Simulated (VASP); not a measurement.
# Co (Fm-3m) in VASP: notebook

The runs below take Co through single point, with PBEsol.

All numbers are computed with VASP 6.6.1; they aren't measurements. Logs are shortened: lines on timing, memory, paths and dates and some standing lists are left out, and cuts for length are marked.

## (1) The cell of the first run

It takes space group Fm-3m (No. 225, cubic). The conventional cell has a = 3.409 Å, b = 3.409 Å, c = 3.409 Å, α = 90.00°, β = 90.00°, γ = 90.00°. Within 3.2 Å of Co (site symmetry m-3m) lie 12 Co at 2.41 Å.

## (2) Single point, PBEsol

The input, INCAR:

```
ALGO     = Normal         # electronic algorithm
EDIFF    = 1E-6           # SCF threshold, eV
ENCUT    = 520            # plane-wave cutoff, eV
GGA      = PS             # functional
ISIF     = 2              # what is computed and relaxed
ISMEAR   = -1             # smearing method
LASPH    = T              # aspherical terms in the spheres
LCHARG   = F              # write CHGCAR
LREAL    = F              # projectors in reciprocal space
LWAVE    = F              # write WAVECAR
NBANDS   = 10             # bands
NELM     = 80             # most SCF steps
PREC     = Accurate       # precision mode
SIGMA    = 0.1            # smearing width, eV
```

The input, KPOINTS:

```
k-points
0
Gamma
  15 15 15
```

The input, POSCAR:

```
Co
1.0
    0.0000000000      1.7046286775      1.7046286775
    1.7046286775      0.0000000000      1.7046286775
    1.7046286775      1.7046286775      0.0000000000
Co
1
Direct
    0.0000000000      0.0000000000      0.0000000000
```

Potentials or basis: VASP PAW PBE potentials, release 64 (Co).

The run is started by

```console
cat potpaw_PBE.64/Co/POTCAR > POTCAR
mpirun -np 1 vasp_std > vasp.out
```

OUTCAR:

```text
EDIFF = 1E-6
   ENCUT = 520
   GGA = PS
   ISIF = 2
   ISMEAR = -1
   LASPH = T
   LREAL = F
   NELM = 80
   PREC = Accurate

 ion  position               nearest neighbor table
   1  0.000  0.000  0.000-

  LATTYP: Found a face centered cubic cell.
 ALAT       =     3.4092573550

  Lattice vectors:

 A1 = (   0.0000000000,   1.7046286775,   1.7046286775)
 A2 = (   1.7046286775,   0.0000000000,   1.7046286775)
 A3 = (   1.7046286775,   1.7046286775,   0.0000000000)

Analysis of symmetry for initial positions (statically):
=====================================================================
 Subroutine PRICEL returns:
 Original cell was already a primitive cell.

 Routine SETGRP: Setting up the symmetry group for a
 face centered cubic supercell.

 Subroutine GETGRP returns: Found 48 space group operations
 (whereof 48 operations were pure point group operations)
 out of a pool of 48 trial point group operations.

The static configuration has the point symmetry O_h .

Analysis of symmetry for dynamics (positions and initial velocities):
=====================================================================
 Subroutine PRICEL returns:
 Original cell was already a primitive cell.

 Routine SETGRP: Setting up the symmetry group for a
 face centered cubic supercell.

 Subroutine GETGRP returns: Found 48 space group operations
 (whereof 48 operations were pure point group operations)
 out of a pool of 48 trial point group operations.

The dynamic configuration has the point symmetry O_h .

 Subroutine INISYM returns: Found 48 space group operations
 (whereof 48 operations are pure point group operations),
 and found     1 'primitive' translations

----------------------------------------------------------------------------------------

                                     Primitive cell

  volume of cell :       9.9065

  direct lattice vectors                    reciprocal lattice vectors
     0.000000000  1.704628677  1.704628677    -0.293319012  0.293319012  0.293319012
     1.704628677  0.000000000  1.704628677     0.293319012 -0.293319012  0.293319012
     1.704628677  1.704628677  0.000000000     0.293319012  0.293319012 -0.293319012

  length of vectors
     2.410708995  2.410708995  2.410708995     0.508043432  0.508043432  0.508043432

  position of ions in fractional coordinates (direct lattice)
[... 74 lines left out ...]
   LASPH  =      T    aspherical Exc in radial PAW
   ENCUT  =  520.0 eV  38.22 Ry    6.18 a.u.   4.48  4.48  4.48*2*pi/ulx,y,z
   NELM   =     80;   NELMIN=  2; NELMDL= -5     # of ELM steps
   EDIFF  = 0.1E-05   stopping-criterion for ELM
   LREAL  =      F    real-space projection
   EDIFFG = 0.1E-04   stopping-criterion for IOM
   NSW    =      0    number of steps for IOM
   IBRION =     -1    ionic relax: 0-MD 1-quasi-New 2-CG
   NFREE  =      0    steps in history (QN), initial steepest desc. (CG)
   ISIF   =      2    stress and relaxation
   ISYM   =      2    0-nonsym 1-usesym 2-fastsym
   POTIM  = 0.5000    time-step for ionic-motion
   TEBEG  =    0.0;   TEEND  =   0.0 temperature during run
   PSTRESS=    0.0 pullay stress
   NELECT =       9.0000    total number of electrons
   NUPDOWN=      -1.0000    fix difference up-down
   EMIN   =  10.00;   EMAX   =-10.00  energy-range for DOS
   EFERMI =   0.00;   METHOD = LEGACY
   ISMEAR =    -1;   SIGMA  =   0.10  broadening in eV -4-tet -1-fermi 0-gaus
   EFERMI_NEDOS =   21; number of points for ismear=-14 and -15
   IALGO  =     38    algorithm
   IMIX   =      4    mixing-type and parameters
     AMIX     =   0.40;   BMIX     =  1.00
     AMIX_MAG =   1.60;   BMIX_MAG =  1.00
  volume/ion in A,a.u.               =       9.91        66.85
  Fermi-wavevector in a.u.,A,eV,Ry     =   1.585560  2.996273 34.205032  2.513999
  Thomas-Fermi vector in A             =   2.685005
   LORBIT       =      0    0 simple, 1 ext, 2 COOP (PROOUT), +10 PAW based schemes
   GGA     = PS    functional components
   LHFCALC =     F    Hartree Fock is set to
   AEXX    =    0.0000 exact exchange contribution
   IVDW    =     0    specifies the selected vdW correction
   LEPSILON=     F    determine dielectric tensor
   LRPA    =     F    only Hartree local field effects (RPA)
 non-spin polarized calculation
  energy-cutoff  :      520.00
  volume of cell :        9.91
 maximum number of plane-waves:       283
 NGX is ok and might be reduce to    18
   NGX =  9   NGY =  9   NGZ =  9

 number of electron       9.0000006 magnetization

 Free energy of the ion-electron system (eV)
  ---------------------------------------------------
  ext. energy  EPLUGINS =         0.00000000
  ---------------------------------------------------
  free energy    TOTEN  =        -7.62209595 eV

  energy without entropy =       -7.55144057  energy(sigma->0) =       -7.58676826

 E-fermi :  11.3358     XC(G=0): -14.1463

 val. band max:       11.3138979004   @ k =   0.3333   0.0667   0.0000
 cond. band min:      11.3400059081   @ k =  -0.3333   0.3333   0.0000
 fundamental gap:      0.0261080078
 Fermi energy:        11.3358096591

 k-point     1 :       0.0000    0.0000    0.0000
  band No.  band energies     occupation
      1       1.9223      2.00000
      2       9.2911      2.00000
      3       9.2911      2.00000
      4       9.2911      2.00000
      5      10.7494      1.99433
      6      10.7494      1.99433
      7      35.1424      0.00000
      8      40.3976      0.00000
      9      40.3976      0.00000
     10      40.3976      0.00000
[... 287 lines left out ...]
 k-point    24 :       0.2000    0.1333    0.0000
  band No.  band energies     occupation
      1       3.5435      2.00000
      2       8.6427      2.00000
      3       9.7414      2.00000
      4       9.7909      2.00000
      5      10.2771      1.99995
      6      10.9837      1.94259
      7      32.5183      0.00000
      8      35.0024      0.00000
      9      35.5402      0.00000
     10      37.6199      0.00000

 [... further k-points ...]
[... 5 lines left out ...]
  --------------------------------------------------------------------------------------
  -------------------------------------------------------------------------------------
  Total       -0.0630503     -0.0630503     -0.0630503     -0.0000000     -0.0000000      0.0000000
  in kB      -10.1971361    -10.1971361    -10.1971361     -0.0000000     -0.0000000      0.0000000
  external PRESSURE =     -10.1971361 kB  Pullay stress =       0.0000000 kB

 VOLUME and BASIS-vectors are now :
 -----------------------------------------------------------------------------
  energy-cutoff  :      520.00
  volume of cell :        9.91
      direct lattice vectors                 reciprocal lattice vectors
     0.000000000  1.704628677  1.704628677    -0.293319012  0.293319012  0.293319012
     1.704628677  0.000000000  1.704628677     0.293319012 -0.293319012  0.293319012
     1.704628677  1.704628677  0.000000000     0.293319012  0.293319012 -0.293319012

 POSITION                                       TOTAL-FORCE (eV/Angst)
 -----------------------------------------------------------------------------------
      0.00000      0.00000      0.00000         0.000000      0.000000     -0.000000
 -----------------------------------------------------------------------------------
    total drift:                                0.000000      0.000000     -0.000000

  FREE ENERGIE OF THE ION-ELECTRON SYSTEM (eV)
  ---------------------------------------------------
  free  energy   TOTEN  =        -7.6220959509 eV

  energy  without entropy=       -7.5514405675  energy(sigma->0) =       -7.58676826
```

OSZICAR:

```text
N       E                     dE             d eps       ncg     rms          rms(c)
DAV:   1     0.215866853550E+02    0.21587E+02   -0.41629E+03  2416   0.109E+03
DAV:   2    -0.839771489577E+01   -0.29984E+02   -0.28548E+02  2448   0.156E+02
DAV:   3    -0.910058559000E+01   -0.70287E+00   -0.69992E+00  2662   0.294E+01
DAV:   4    -0.910880172998E+01   -0.82161E-02   -0.82133E-02  2740   0.285E+00
DAV:   5    -0.910902817642E+01   -0.22645E-03   -0.22644E-03  2786   0.427E-01    0.118E+01
DAV:   6    -0.785139704657E+01    0.12576E+01   -0.15862E+01  2634   0.604E+01    0.331E+00
DAV:   7    -0.764612508798E+01    0.20527E+00   -0.16292E+00  2662   0.186E+01    0.135E+00
DAV:   8    -0.762599319221E+01    0.20132E-01   -0.23048E-02  3520   0.157E+00    0.465E-01
DAV:   9    -0.762208410302E+01    0.39091E-02   -0.28676E-03  3510   0.376E-01    0.591E-02
DAV:  10    -0.762209421788E+01   -0.10115E-04   -0.14166E-05  2664   0.453E-02    0.343E-02
DAV:  11    -0.762209581755E+01   -0.15997E-05   -0.11071E-06  1718   0.835E-03    0.280E-03
DAV:  12    -0.762209595090E+01   -0.13336E-06   -0.68414E-08  1272   0.251E-03
   1 F= -.76220960E+01 E0= -.75867683E+01  d E =-.706554E-01
```

stdout:

```text
POSCAR found type information on POSCAR Co
 POSCAR found :  1 types and       1 ions
 scaLAPACK will be used
 -----------------------------------------------------------------------------
|                                                                             |
|                                                                             |
|     You enforced a specific xc type in the INCAR file but a different       |
|     I HOPE YOU KNOW WHAT YOU ARE DOING!                                     |
|                                                                             |
 -----------------------------------------------------------------------------

 LDA part: xc-table for (Slater+PW92), standard interpolation
 POSCAR, INCAR and KPOINTS ok, starting setup
 FFT: planning ... GRIDC
 FFT: planning ... GRID_SOFT
 FFT: planning ... GRID
 WAVECAR not read
 entering main loop
```

It took 13 s on 1 thread of Intel Xeon Platinum 8259CL at 2.50GHz (Skylake/Cascade Lake), shared host; peak memory 0.13 GiB.

Results:

```
Free energy : -7.6221 eV
Pressure    : -1.0 GPa
```

Caveat: the PAW data sets were made with another functional, which shifts forces and pressure a little; the run has no spin polarisation. Spin polarisation is off, so any magnetic state and its effect on volume and gap are missing.

## (3) Single point, PBEsol (volume scaled by 0.88)

The input, INCAR:

```
PREC     = Accurate       # precision mode
ENCUT    = 520            # plane-wave cutoff, eV
EDIFF    = 1E-7           # SCF threshold, eV
ISMEAR   = -1             # smearing method
SIGMA    = 0.1            # smearing width, eV
LREAL    = False          # projectors in reciprocal space
LASPH    = True           # aspherical terms in the spheres
NELM     = 80             # most SCF steps
ALGO     = Normal         # electronic algorithm
ISIF     = 2              # what is computed and relaxed
LWAVE    = False          # write WAVECAR
LCHARG   = False          # write CHGCAR
GGA      = PS             # functional
NBANDS   = 10             # bands
```

The input, KPOINTS:

```
regular mesh
0
Gamma
  18 18 18
```

The input, POSCAR:

```
Co
1.0
    0.0000000000      1.6335183389      1.6335183389
    1.6335183389      0.0000000000      1.6335183389
    1.6335183389      1.6335183389      0.0000000000
Co
1
Direct
    0.0000000000      0.0000000000      0.0000000000
```

Potentials or basis: VASP PAW PBE potentials, release 64 (Co).

The run is started by

```console
cat potpaw_PBE.64/Co/POTCAR > POTCAR
mpirun -np 1 vasp_std > vasp.out
```

Run time: 20 s. Hardware: 1 thread of Intel Xeon Platinum 8259CL at 2.50GHz (Skylake/Cascade Lake), shared host; peak memory 0.13 GiB.

The run converged. Its results:

| Item | Value |
| --- | --- |
| Free energy | -7.4709 eV |
| Pressure | 47.4 GPa |

Levels at points of the mesh, in eV from the Fermi level:
```tsv
k point	band 1	band 2	band 3	band 4	band 5	band 6	band 7	band 8	band 9
(0.00, 0.00, 0.00)	-10.33	-2.48	-2.48	-2.48	-0.72	-0.72	24.74	31.00	31.00
(0.50, 0.00, 0.00)	-6.01	-2.57	-2.57	-0.36	0.45	0.45	8.74	23.25	29.21
(0.50, 0.50, 0.00)	-6.14	-5.34	0.44	0.74	0.74	3.06	12.50	17.39	17.39
```

Caveat: the PAW data sets were made with another functional, which shifts forces and pressure a little; the run has no spin polarisation.
